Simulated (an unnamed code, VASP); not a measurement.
One calculation of VO2, two programs

INCAR

```
PREC     = Accurate       # precision mode
ENCUT    = 600            # plane-wave cutoff, eV
EDIFF    = 1E-6           # SCF threshold, eV
ISMEAR   = -1             # smearing method
SIGMA    = 0.1            # smearing width, eV
LREAL    = F              # projectors in reciprocal space
LASPH    = T              # aspherical terms in the spheres
NELM     = 200            # most SCF steps
ALGO     = Normal         # electronic algorithm
ISIF     = 2              # what is computed and relaxed
LWAVE    = F              # write WAVECAR
LCHARG   = T              # write CHGCAR
ISPIN    = 2              # spin polarisation
MAGMOM   = 1 1 0 0 0 0    # initial moments
LORBIT   = 11             # projections on sites
LMAXMIX  = 4              # l up to which the mixer works
GGA      = PE             # functional
LELF     = T              # ELF
LVHAR    = T            
NBANDS   = 38             # bands
GGA_COMPAT= F
```

KPOINTS

```
Automatic mesh
0
Gamma
  5 5 7
```

The input POSCAR:

```
VO2
1.0
    4.5300000000      0.0000000000      0.0000000000
    0.0000000000      4.5300000000      0.0000000000
    0.0000000000      0.0000000000      2.8690000000
V O
2 4
Direct
    0.0000000000      0.0000000000      0.0000000000
    0.5000000000      0.5000000000      0.5000000000
    0.3050000000      0.3050000000      0.0000000000
    0.1950000000      0.8050000000      0.5000000000
    0.6950000000      0.6950000000      0.0000000000
    0.8050000000      0.1950000000      0.5000000000
```

Input for the unnamed code:

```yaml
crystal:
  lattice:
    - [4.53, 0.0, 0.0]
    - [0.0, 4.53, 0.0]
    - [0.0, 0.0, 2.869]
  atoms:
    - { symbol: V, position: [0.0, 0.0, 0.0] }
    - { symbol: V, position: [0.5, 0.5, 0.5] }
    - { symbol: O, position: [0.305, 0.305, 0.0] }
    - { symbol: O, position: [0.195, 0.805, 0.5] }
    - { symbol: O, position: [0.695, 0.695, 0.0] }
    - { symbol: O, position: [0.805, 0.195, 0.5] }
kpoints:
  mp_grid:
    grid: [5, 5, 7]
hamiltonian:
  xc: pbe
magnetization:
  spin_polarized: true
  per_species:
    V: 1.0
scf:
  occupations:
    method: fermi_dirac
    width: 0.1
output:
  stress: true
```

Alike in both runs: task single point; functional PBE; k mesh 5 × 5 × 7; occupations fermi-dirac, width 0.1 eV; collinear spin.

|  | VASP | unnamed code |
| --- | --- | --- |
| version | VASP 6.6.1 | unnamed code |
| potentials or method | VASP PAW PBE potentials, release 64 (V_sv, O), cutoff 600 eV | plane waves, PAW |
| valence electrons in the cell | 50 | 50 |

The unnamed code gave:

```
pressure (GPa)                                                : 4.7
traceless stress, the component that is largest in VASP (GPa) : -2.41
net moment per atom (μB)                                      : 0.33
size of the moment on the site where the two differ most (μB) : 0.82
```

Q: Estimate VASP's values.

A: Pressure (GPa): 5.3; traceless stress, the component that is largest in VASP (GPa): -2.05; net moment per atom (μB): 0.33; size of the moment on the site where the two differ most (μB): 1.04.

Site moments also hang on the region over which each program counts them.

Cost of the runs:

- unnamed code: 6.9 s of wall time on 1 thread of an Arm Neoverse V1.

Each time is that of a single run on a shared host, so it is rough. A run may also have computed things that aren't shown. The unnamed code was a development build.
